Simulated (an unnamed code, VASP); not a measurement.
# Hf2Pd2Se2Br2O3 in VASP and in the unnamed code

```
Hf Pd Se Br O
1.0
     5.72034    0.00000    0.00000
    -2.86016    4.95396    0.00000
     0.00000    0.00000    8.46825
Hf Pd Se Br O
2 2 2 2 3
Direct
  0.33333 0.66667 0.54201
  0.66667 0.33333 0.54201
  0.33333 0.66667 0.12880
  0.66667 0.33333 0.12880
  0.33333 0.66667 0.85572
  0.66667 0.33333 0.85572
  0.00000 0.00000 0.13895
  0.00000 0.00000 0.65384
  0.50000 0.00000 0.42963
  0.00000 0.50000 0.42963
  0.50000 0.50000 0.42963
```

Change from the starting cell: volume scaled by 0.98.

Alike in both runs: task single point; functional PBE; k mesh 4 × 4 × 2; occupations fermi-dirac, width 0.05 eV; no spin polarisation.

|  | VASP | unnamed code |
| --- | --- | --- |
| version | VASP 6.6.1 | unnamed code |
| potentials or method | VASP PAW PBE potentials, release 64 (Hf_pv, Pd, Se, Br, O), cutoff 520 eV | all-electron LAPW, scalar-relativistic |

```tsv
	VASP	unnamed code	unnamed code less VASP
gap on the k mesh at the Fermi level (eV)	none	none	-
pressure (GPa)	1.2	1.5	+0.38
traceless stress, the component that is largest in VASP (GPa)	0.20	0.15	-0.053
rms of the force components (eV/Å)	0.084	0.132	+0.0480
```

Atom by atom the forces differ by 0.056 eV/Å (rms over components). A gap of «none» marks a metal or a gap that the smearing closes. The unnamed code ran all-electron here, and VASP with PAW potentials.

The k mesh is coarse, so the values compare programs but aren't converged. Neither program's run includes spin-orbit coupling. Noted on the unnamed code's run: the k mesh is thin for a metal, which can move the energy by tens of meV per atom.

Run times:

- unnamed code: 58 s of wall time on 8 threads of an Intel Xeon Platinum 8375C (Ice Lake), started by `dft run input.yaml --threads 8 --pin off --max-ram 24576MiB --backend cpu --events-out ev --progress --plain --runs-dir out`.

Each time is that of a single run on a host shared with other jobs, which can slow it. A run may also have computed things that aren't shown. The unnamed code was a development build.
